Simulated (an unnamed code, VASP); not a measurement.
**One calculation of ReS, two programs**

```
Re S
1.0
     0.00000    2.61833    2.61833
     2.61833    0.00000    2.61833
     2.61833    2.61833    0.00000
Re S
1 1
Direct
  0.00000 0.00000 0.00000
  0.25000 0.25000 0.25000
```

Alike in both runs: task single point; functional r2SCAN; k mesh 12 × 12 × 12; occupations gaussian, width 0.05 eV; collinear spin.

|  | VASP | unnamed code |
| --- | --- | --- |
| version | VASP 6.6.1 | unnamed code |
| potentials or method | VASP PAW PBE potentials, release 64 (Re_sv_GW, S) | scalar-relativistic, plane waves, PAW |
| plane-wave cutoff (eV) | 610 | 500 |
| valence electrons in the cell | 21 | 21 |

```csv
,VASP,unnamed code,unnamed code less VASP
gap on the k mesh at the Fermi level (eV),none,none,-
pressure (GPa),-3.3,-2.8,+0.45
net moment per atom (μB),0.12,0.11,-0.014
size of the moment on the site where the two differ most (μB),0.24,0.12,-0.115
```

VASP's potentials were made for PBE, not for r2SCAN. Site moments also hang on the region over which each program counts them. A gap of «none» marks a metal or a gap that the smearing closes. The functional is the same, so the differences come from potentials, cutoffs and numerics. The unnamed code's warnings: stability check not made.

Spin-orbit coupling is off throughout.

Run times:

|  | VASP | unnamed code |
| --- | --- | --- |
| wall time | not given | 24 s |
| run on | 1 core | 2 threads |
| processor | Intel Xeon Platinum 8488C (Sapphire Rapids) | Arm Neoverse V2 |
| launch command | `mpirun -np 1 vasp_std > vasp.out` | `dft run input.yaml --threads 2 --pin off --max-ram 2662MiB --backend cpu --events-out ev --progress --plain --runs-dir out` |

Each run was timed once on a host shared with other jobs, which can slow it. A run may also have computed things that aren't shown. The unnamed code was a development build. These times show the scale of the cost.
